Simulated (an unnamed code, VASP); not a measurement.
## Si4Se3 in VASP and in the unnamed code

```
CELL_PARAMETERS angstrom
1.87000 1.07964 12.65421
-1.87000 1.07964 12.65421
0.00000 -2.15929 12.65421
ATOMIC_POSITIONS crystal
Si 0.15815 0.15815 0.15815
Si 0.84185 0.84185 0.84185
Si 0.29135 0.29135 0.29135
Si 0.70865 0.70865 0.70865
Se 0.58981 0.58981 0.58981
Se 0.41019 0.41019 0.41019
Se 0.00000 0.00000 0.00000
```

Alike in both runs: functional PBE; k mesh 12 × 12 × 12; occupations gaussian, width 0.1 eV; no spin polarisation.

The unnamed code relaxed the structure, and its values are those at the end. VASP's run is a single point on that final structure, the one shown.

```csv
,VASP,unnamed code
version,VASP 6.6.1,unnamed code
potentials or method,"VASP PAW PBE potentials, release 64 (Si, Se)","scalar-relativistic, plane waves, PAW"
plane-wave cutoff (eV),520,420
valence electrons in the cell,34,64
```

VASP gave:

| Item | Value |
| --- | --- |
| gap on the k mesh at the Fermi level (eV) | none |
| pressure (GPa) | 0.0 |
| rms of the force components (eV/Å) | 0.005 |

Q: Which values does the unnamed code return?

A: gap on the k mesh at the Fermi level (eV): none; pressure (GPa): 0.0; rms of the force components (eV/Å): 0.001.

A gap of «none» marks a metal or a gap that the smearing closes. With one functional, cell and mesh, what is left measures potentials, basis and numerics. VASP's potentials hold 34 valence electrons a cell and the unnamed code's 64, so a difference there can come from the potentials and not from the codes.

How long it took:

|  | VASP | unnamed code |
| --- | --- | --- |
| wall time | not given | 12 min |
| run on | 1 core | 1 thread |
| processor | Intel Xeon 6975P-C (Granite Rapids) | Intel Xeon at 2.5 GHz (Skylake/Cascade Lake) |
| launch command | `mpirun -np 1 vasp_std > vasp.out` | `dft run input.yaml --threads 1 --pin off --max-ram 2560MiB --backend cpu --events-out ev --progress --plain --runs-dir out` |

Each time is that of a single run on a host shared with other jobs, which can slow it. The unnamed code's time covers its whole relaxation, of 5 steps. The unnamed code was a development build.
